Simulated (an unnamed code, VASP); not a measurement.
# GaAs: VASP beside the unnamed code

The input INCAR:

```
SYSTEM = GaAs
PREC = Accurate
ENCUT = 600
EDIFF = 1E-7
ISMEAR = 0
SIGMA = 0.1
LREAL = .FALSE.
LASPH = .TRUE.
NELM = 80
ALGO = Normal
ISIF = 3
LWAVE = .FALSE.
LCHARG = .FALSE.
GGA = PE
IBRION = 2
NSW = 90
EDIFFG = -0.04
```

Contents of KPOINTS:

```
regular mesh
0
G
  6 4 2
  0 0 0
```

POSCAR

```
GaAs
1.0
    3.5017106700      0.0000000000      0.0000000000
    0.0000000000      3.9526212700      0.0000000000
    0.0000000000      0.0000000000      9.1325903200
Ga As
3 3
Direct
    0.5000000000      0.5000000000      0.1780484600
    0.5000000000      0.5000000000      0.8219515400
    0.0000000000      0.0000000000      0.5000000000
    0.5000000000      0.0000000000      0.3219515400
    0.0000000000      0.5000000000      0.0000000000
    0.5000000000      0.0000000000      0.6780484600
```

Input for the unnamed code:

```yaml
crystal:
  lattice:
    - [3.50171067, 0.0, 0.0]
    - [0.0, 3.95262127, 0.0]
    - [0.0, 0.0, 9.13259032]
  atoms:
    - { symbol: Ga, position: [0.5, 0.5, 0.17804846] }
    - { symbol: Ga, position: [0.5, 0.5, 0.82195154] }
    - { symbol: Ga, position: [0.0, 0.0, 0.5] }
    - { symbol: As, position: [0.5, 0.0, 0.32195154] }
    - { symbol: As, position: [0.0, 0.5, 0.0] }
    - { symbol: As, position: [0.5, 0.0, 0.67804846] }
basis:
  ecutwfc: 420
kpoints:
  mp_grid: { grid: [6, 4, 2] }
hamiltonian:
  xc: pbe
scf:
  occupations: { method: gaussian, width: 0.1 }
  lower_state_search: "off"
output:
  forces: true
  stress: true
  eigenvalues: true
relax:
  adjacent_minimum: "off"
  f_tol: 0.04
  max_steps: 70
  cell: { stress_tol: 0.4 }
```

Alike in both runs: task relaxation of cell and atoms; functional PBE; k mesh 6 × 4 × 2; occupations gaussian, width 0.1 eV; no spin polarisation.

|  | VASP | unnamed code |
| --- | --- | --- |
| version | VASP 6.6.1 | unnamed code |
| potentials or method | VASP PAW PBE potentials, release 64 (Ga_d, As), cutoff 600 eV | scalar-relativistic, plane waves, PAW |
| valence electrons in the cell | 54 | 84 |

The unnamed code gave:

- gap on the k mesh at the Fermi level, each at its own relaxed structure (eV): none
- relaxed volume (Å³/atom): 24.73
- relaxed cell length with the largest relative difference (Å): 3.813

Task: What did VASP give for the same quantities?

Result: gap on the k mesh at the Fermi level, each at its own relaxed structure (eV): none; relaxed volume (Å³/atom): 24.87; relaxed cell length with the largest relative difference (Å): 3.828.

A gap of «none» marks a metal or a gap that the smearing closes. VASP's potentials hold 54 valence electrons a cell and the unnamed code's 84, so a difference there can come from the potentials and not from the codes.

The k mesh is coarse, so the values compare programs but aren't converged. Noted on VASP's run: the volume moved by over 15 %.

How long it took:

|  | VASP | unnamed code |
| --- | --- | --- |
| wall time | not given | 68 s |
| run on | 1 core | 1 thread |
| processor | Intel Xeon 8259CL | Arm Neoverse V1 |
| launch command | `mpirun -np 1 vasp_std > vasp.out` | `dft run input.yaml --threads 1 --pin off --max-ram 2560MiB --backend cpu --events-out ev --progress --plain --runs-dir out` |

Each time is that of a single run on a host shared with other jobs, which can slow it. The unnamed code's time covers its whole relaxation, of 6 steps. The unnamed code was a development build. These times show the scale of the cost.
